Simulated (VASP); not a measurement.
Input of a VASP 6.6.1 run:

File INCAR:

```
ALGO = Normal
EDIFF = 1E-6
ENCUT = 550
GGA = PS
GGA_COMPAT = F
ISIF = 2
ISMEAR = 0
LASPH = T
LCHARG = F
LREAL = F
LWAVE = F
NBANDS = 48
NELM = 120
PREC = Accurate
SIGMA = 0.1
```

KPOINTS

```
k-points
0
Gamma
  6 6 2
```

File POSCAR:

```
HgS
1.0
    4.1450000000      0.0000000000      0.0000000000
   -2.0725000000      3.5896752987      0.0000000000
    0.0000000000      0.0000000000      9.4960000000
Hg S
3 3
Direct
    0.7198000000      0.0000000000      0.6666666667
    0.0000000000      0.7198000000      0.3333333333
    0.2802000000      0.2802000000      0.0000000000
    0.4889000000      0.0000000000      0.1666666667
    0.0000000000      0.4889000000      0.8333333333
    0.5111000000      0.5111000000      0.5000000000
```

Potentials or basis: VASP PAW PBE potentials, release 64 (Hg_sv_GW, S).

Run with:

```sh
$ cat potpaw_PBE.64/Hg_sv_GW/POTCAR potpaw_PBE.64/S/POTCAR > POTCAR
$ mpirun -np 1 vasp_std > vasp.out
```

(1) Estimate the band gap on the k mesh.

(2) Estimate the pressure.

## Answers

(1) 1.40 eV.

(2) 0.3 GPa.

Caveat: the PAW data sets were made with another functional, which shifts forces and pressure a little; spin-orbit coupling is left out, which moves the levels of the heavy elements.

The PBEsol single point behind this (6 atoms in its input) took 91 s of wall time on one MPI rank of Intel Xeon Platinum 8375C (Ice Lake). The host was shared with other jobs.
